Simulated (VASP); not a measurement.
# Al in VASP: single point with PBE+D3(BJ)

Aim: the single point of Al with PBE+D3(BJ).

Everything below comes from runs of VASP 6.6.1. Logs are shortened: lines on timing, memory, paths and dates and some standing lists are left out, and cuts for length are marked.

## Step 1: The cell of the first run

The cell holds a slab with vacuum, 3 atoms: a = 2.894 Å, b = 2.894 Å, c = 28.498 Å, α = 90.00°, β = 90.00°, γ = 120.00°.

## Step 2: Single point, PBE+D3(BJ)

The input, INCAR:

```
SYSTEM = Al
PREC = Accurate
ENCUT = 400
EDIFF = 1E-6
ISMEAR = 1
SIGMA = 0.1
LREAL = .False.
LASPH = .True.
NELM = 120
ALGO = Normal
ISIF = 2
LWAVE = .False.
LCHARG = .True.
LDIPOL = .True.
IDIPOL = 3
DIPOL = 0.5 0.5 0.326
GGA = PE
IVDW = 12
LELF = .True.
LVHAR = .True.
LVACPOTAV = .True.
NBANDS = 12
GGA_COMPAT = .False.
NELMDL = -8
```

The input, KPOINTS:

```
regular mesh
0
Gamma
  15 15 1
  0 0 0
```

The input, POSCAR:

```
Al
1.0
    2.8939869520      0.0000000000      0.0000000000
   -1.4469934760      2.5062662187      0.0000000000
    0.0000000000      0.0000000000     28.4977557647
Al
3
Direct
    0.0000000000      0.0000000000      0.2456333775
    0.6666666667      0.3333333333      0.3264185912
    0.3333333333      0.6666666667      0.4071883731
```

Potentials or basis: VASP PAW PBE potentials, release 64 (Al).

On the command line:

```console
$ cat potpaw_PBE.64/Al/POTCAR > POTCAR
$ mpirun -np 1 vasp_std > vasp.out
```

OUTCAR:

```text
SYSTEM = Al
   PREC = Accurate
   ENCUT = 400
   EDIFF = 1E-6
   ISMEAR = 1
   LREAL = .False.
   LASPH = .True.
   NELM = 120
   ISIF = 2
   GGA = PE
   IVDW = 12
   NELMDL = -8
 IVDW          = 12

 ion  position               nearest neighbor table
   1  0.000  0.000  0.246-   2 2.84   2 2.84   2 2.84
   2  0.667  0.333  0.326-   3 2.84   3 2.84   3 2.84   1 2.84   1 2.84   1 2.84
   3  0.333  0.667  0.407-   2 2.84   2 2.84   2 2.84

  LATTYP: Found a hexagonal cell.
 ALAT       =     2.8939869520
 C/A-ratio  =     9.8472302182

  Lattice vectors:

 A1 = (   2.8939869520,   0.0000000000,   0.0000000000)
 A2 = (  -1.4469934760,   2.5062662187,   0.0000000000)
 A3 = (   0.0000000000,   0.0000000000,  28.4977557647)

Analysis of symmetry for initial positions (statically):
=====================================================================
 Subroutine PRICEL returns:
 Original cell was already a primitive cell.

 Routine SETGRP: Setting up the symmetry group for a
 hexagonal supercell.

 Subroutine GETGRP returns: Found  6 space group operations
 (whereof  6 operations were pure point group operations)
 out of a pool of 24 trial point group operations.

The static configuration has the point symmetry C_3v.

Analysis of symmetry for dynamics (positions and initial velocities):
=====================================================================
 Subroutine PRICEL returns:
 Original cell was already a primitive cell.

 Routine SETGRP: Setting up the symmetry group for a
 hexagonal supercell.

 Subroutine GETGRP returns: Found  6 space group operations
 (whereof  6 operations were pure point group operations)
 out of a pool of 24 trial point group operations.

The dynamic configuration has the point symmetry C_3v.

 Subroutine INISYM returns: Found  6 space group operations
 (whereof  6 operations are pure point group operations),
 and found     1 'primitive' translations

----------------------------------------------------------------------------------------

                                     Primitive cell

  volume of cell :     206.6971

  direct lattice vectors                    reciprocal lattice vectors
     2.893986952  0.000000000  0.000000000     0.345544060  0.199499956  0.000000000
    -1.446993476  2.506266219  0.000000000     0.000000000  0.398999912  0.000000000
     0.000000000  0.000000000 28.497755765     0.000000000  0.000000000  0.035090483

  length of vectors
     2.893986952  2.893986952 28.497755765     0.398999912  0.398999912  0.035090483

  position of ions in fractional coordinates (direct lattice)
     0.000000000  0.000000000  0.245633377
     0.666666667  0.333333333  0.326418591
     0.333333333  0.666666667  0.407188373

  ion indices of the primitive-cell ions
   primitive index   ion index
                 1           1
                 2           2
                 3           3

----------------------------------------------------------------------------------------

 KPOINTS: regular mesh

Automatic generation of k-mesh.
 Grid dimensions read from file:
 generate k-points for:   15   15    1

 Generating k-lattice:

  Cartesian coordinates                     Fractional coordinates (reciprocal lattice)
     0.023036271  0.013299997  0.000000000     0.066666667  0.000000000  0.000000000
     0.000000000  0.026599994  0.000000000     0.000000000  0.066666667  0.000000000
     0.000000000  0.000000000  0.035090483     0.000000000  0.000000000  1.000000000

  Length of vectors
     0.026599994  0.026599994  0.035090483

  Shift w.r.t. Gamma in fractional coordinates (k-lattice)
     0.000000000  0.000000000  0.000000000

 Subroutine IBZKPT returns following result:
 ===========================================

 Found     27 irreducible k-points:

 Following reciprocal coordinates:
            Coordinates               Weight
  0.000000  0.000000  0.000000      1.000000
  0.066667 -0.000000  0.000000      6.000000
  0.133333  0.000000  0.000000      6.000000
  0.200000  0.000000  0.000000      6.000000
  0.266667  0.000000  0.000000      6.000000
  0.333333  0.000000  0.000000      6.000000
[... 16 lines left out ...]
  0.333333  0.200000  0.000000     12.000000
  0.400000  0.200000  0.000000      6.000000
 [... further k-points ...]
   k-points           NKPTS =     27   k-points in BZ     NKDIM =     27   number of bands    NBANDS=     12
   number of dos      NEDOS =    301   number of ions     NIONS =      3
   total plane-waves  NPLWV =  76800
   dimension x,y,z NGX =    20 NGY =   20 NGZ =  192
   dimension x,y,z NGXF=    40 NGYF=   40 NGZF=  384
   ions per type =               3
   NGX,Y,Z   is equivalent  to a cutoff of  11.49, 11.49, 11.20 a.u.
   NGXF,Y,Z  is equivalent  to a cutoff of  22.98, 22.98, 22.40 a.u.
 SYSTEM =  Al
   PREC   = accura    normal or accurate (medium, high low for compatibility)
   ISTART =      0    job   : 0-new  1-cont  2-samecut
   ICHARG =      2    charge: 1-file 2-atom 10-const
   ISPIN  =      1    spin polarized calculation?
   LNONCOLLINEAR =      F non collinear calculations
   LSORBIT =      F    spin-orbit coupling
   LASPH  =      T    aspherical Exc in radial PAW
   ENCUT  =  400.0 eV  29.40 Ry    5.42 a.u.   4.72  4.72 46.47*2*pi/ulx,y,z
   NELM   =    120;   NELMIN=  2; NELMDL= -8     # of ELM steps
   EDIFF  = 0.1E-05   stopping-criterion for ELM
   LREAL  =      F    real-space projection
   EDIFFG = 0.1E-04   stopping-criterion for IOM
   NSW    =      0    number of steps for IOM
   IBRION =     -1    ionic relax: 0-MD 1-quasi-New 2-CG
   NFREE  =      0    steps in history (QN), initial steepest desc. (CG)
   ISIF   =      2    stress and relaxation
   ISYM   =      2    0-nonsym 1-usesym 2-fastsym
   POTIM  = 0.5000    time-step for ionic-motion
   TEBEG  =    0.0;   TEEND  =   0.0 temperature during run
   PSTRESS=    0.0 pullay stress
   NELECT =       9.0000    total number of electrons
   NUPDOWN=      -1.0000    fix difference up-down
   EMIN   =  10.00;   EMAX   =-10.00  energy-range for DOS
   EFERMI =   0.00;   METHOD = LEGACY
   ISMEAR =     1;   SIGMA  =   0.10  broadening in eV -4-tet -1-fermi 0-gaus
   EFERMI_NEDOS =   21; number of points for ismear=-14 and -15
   IALGO  =     38    algorithm
   IMIX   =      4    mixing-type and parameters
     AMIX     =   0.40;   BMIX     =  1.00
     AMIX_MAG =   1.60;   BMIX_MAG =  1.00
  volume/ion in A,a.u.               =      68.90       464.95
  Fermi-wavevector in a.u.,A,eV,Ry     =   0.575940  1.088369  4.513152  0.331707
  Thomas-Fermi vector in A             =   1.618239
   LORBIT       =      0    0 simple, 1 ext, 2 COOP (PROOUT), +10 PAW based schemes
   GGA     = PE    functional components
   LHFCALC =     F    Hartree Fock is set to
   AEXX    =    0.0000 exact exchange contribution
   IVDW    =    12    specifies the selected vdW correction
   LEPSILON=     F    determine dielectric tensor
   LRPA    =     F    only Hartree local field effects (RPA)
 non-spin polarized calculation
 Methfessel and Paxton  Order N= 1 SIGMA  =   0.10
  energy-cutoff  :      400.00
  volume of cell :      206.70
 maximum number of plane-waves:      3789
 NGX is ok and might be reduce to    20

 dipolmoment           0.000000      0.000000     -0.000175 electrons x Angstroem

 number of electron       9.0000000 magnetization

 dipolmoment           0.000000      0.000000      0.000007 electrons x Angstroem

 Free energy of the ion-electron system (eV)
  ---------------------------------------------------
  ext. energy  EPLUGINS =         0.00000000
  ---------------------------------------------------
  free energy    TOTEN  =       -10.51153414 eV

  energy without entropy =      -10.50951875  energy(sigma->0) =      -10.51086234

 E-fermi :  -0.9944     XC(G=0):  -3.1134

 val. band max:       -1.0057993104   @ k =   0.3333   0.2667   0.0000
 cond. band min:      -0.9374001138   @ k =   0.3333   0.0667   0.0000
 fundamental gap:      0.0683991966
 Fermi energy:        -0.9944290267

 k-point     1 :       0.0000    0.0000    0.0000
  band No.  band energies     occupation
      1     -11.4959      2.00000
      2      -9.7677      2.00000
      3      -7.0653      2.00000
      4      -3.9855      2.00000
      5      -0.4370     -0.00000
      6       1.9755      0.00000
      7       2.7632      0.00000
      8       3.1763      0.00000
      9       3.3098      0.00000
     10       4.3687      0.00000
     11       4.4109      0.00000
     12       6.0024      0.00000

 k-point     2 :       0.0667   -0.0000    0.0000
  band No.  band energies     occupation
      1     -11.3915      2.00000
      2      -9.6641      2.00000
      3      -6.9619      2.00000
      4      -3.8872      2.00000
      5      -0.3389     -0.00000
      6       2.0768      0.00000
      7       2.8683      0.00000
      8       3.2813      0.00000
      9       3.4140      0.00000
     10       4.4687      0.00000
     11       4.5147      0.00000
     12       6.0956      0.00000

 k-point     3 :       0.1333    0.0000    0.0000
  band No.  band energies     occupation
      1     -11.0788      2.00000
      2      -9.3537      2.00000
      3      -6.6525      2.00000
      4      -3.5923      2.00000
      5      -0.0477     -0.00000
      6       2.3753      0.00000
      7       3.1823      0.00000
      8       3.5943      0.00000
      9       3.7219      0.00000
     10       4.7282      0.00000
     11       4.8198      0.00000
     12       5.4103      0.00000
[... 286 lines left out ...]
 k-point    23 :       0.3333    0.2000    0.0000
  band No.  band energies     occupation
      1      -6.4696      2.00000
      2      -4.7987      2.00000
      3      -3.5194      2.00000
      4      -2.2064      2.00000
      5      -1.6511      2.00000
      6      -0.5579     -0.00000
      7       0.8079     -0.00000
      8       0.8857     -0.00000
      9       1.4694      0.00000
     10       3.5605      0.00000
     11       3.9498      0.00000
     12       4.7787      0.00000

 k-point    24 :       0.4000    0.2000    0.0000
  band No.  band energies     occupation
      1      -5.0781      2.00000
      2      -5.0630      2.00000
      3      -3.6581      2.00000
      4      -3.1224      2.00000
      5      -1.0065      1.20299
      6      -0.8413     -0.05245
      7      -0.0949     -0.00000
      8       1.1738      0.00000
      9       2.1976      0.00000
     10       2.2920      0.00000
     11       3.8018      0.00000
     12       5.4927      0.00000

 [... further k-points ...]

------------------------ aborting loop because EDIFF is reached ----------------------------------------

 vacuum level on the upper side and lower side of the slab       (xc-potential included)        -0.098        -0.094

 Edisp (eV)   -0.67062

 E8    (eV) :    -0.3139

  FORCE on cell =-STRESS in cart. coord.  units (eV):
  Direction    XX          YY          ZZ          XY          YZ          ZX
  --------------------------------------------------------------------------------------
  -------------------------------------------------------------------------------------
  Total      -2.38377    -2.38377    -0.09278     0.00000     0.00000     0.00000
  in kB     -18.47735   -18.47735    -0.71918     0.00000     0.00000     0.00000
  external pressure =      -12.56 kB  Pullay stress =        0.00 kB

 VOLUME and BASIS-vectors are now :
 -----------------------------------------------------------------------------
  energy-cutoff  :      400.00
  volume of cell :      206.70
      direct lattice vectors                 reciprocal lattice vectors
     2.893986952  0.000000000  0.000000000     0.345544060  0.199499956  0.000000000
    -1.446993476  2.506266219  0.000000000     0.000000000  0.398999912  0.000000000
     0.000000000  0.000000000 28.497755765     0.000000000  0.000000000  0.035090483

 POSITION                                       TOTAL-FORCE (eV/Angst)
 -----------------------------------------------------------------------------------
      0.00000      0.00000      7.00000         0.000000     -0.000000      0.019193
      1.44699      0.83542      9.30220         0.000000     -0.000000     -0.001317
     -0.00000      1.67084     11.60395        -0.000000      0.000000     -0.017876
 -----------------------------------------------------------------------------------
    total drift:                                0.000000     -0.000000     -0.000031

  FREE ENERGIE OF THE ION-ELECTRON SYSTEM (eV)
  ---------------------------------------------------
  free  energy   TOTEN  =       -11.1821573389 eV

  energy  without entropy=      -11.1801419481  energy(sigma->0) =      -11.18148554

 vacuum level on the upper side and lower side of the slab         2.909         2.909
```

It took 2.5 min on 1 thread of Intel Xeon 8481C, shared host; peak memory 0.27 GiB.

Results:

| Item | Value |
| --- | --- |
| Free energy | -11.1822 eV |
| Largest force | 0.019 eV/Å |
| Band gap on the k mesh | zero (an odd number of electrons rules out a gap without spin polarisation) |
| Dispersion energy per atom | -0.224 eV |
| Work function of the upper face | 3.90 eV |
| Work function of the lower face | 3.90 eV |

Forces in eV/Å, atoms in the order of the input:
```
Al   0.000  0.000  0.019
Al   0.000  0.000 -0.001
Al   0.000  0.000 -0.018
```

Levels at points of the mesh, in eV from the Fermi level:
| k point | band 2 | band 3 | band 4 | band 5 | band 6 | band 7 |
| --- | --- | --- | --- | --- | --- | --- |
| (0.00, 0.00, 0.00) | -8.77 | -6.07 | -2.99 | 0.56 | 2.97 | 3.76 |

The gap in the log of VASP goes by the Fermi energy; the results here count the filled bands.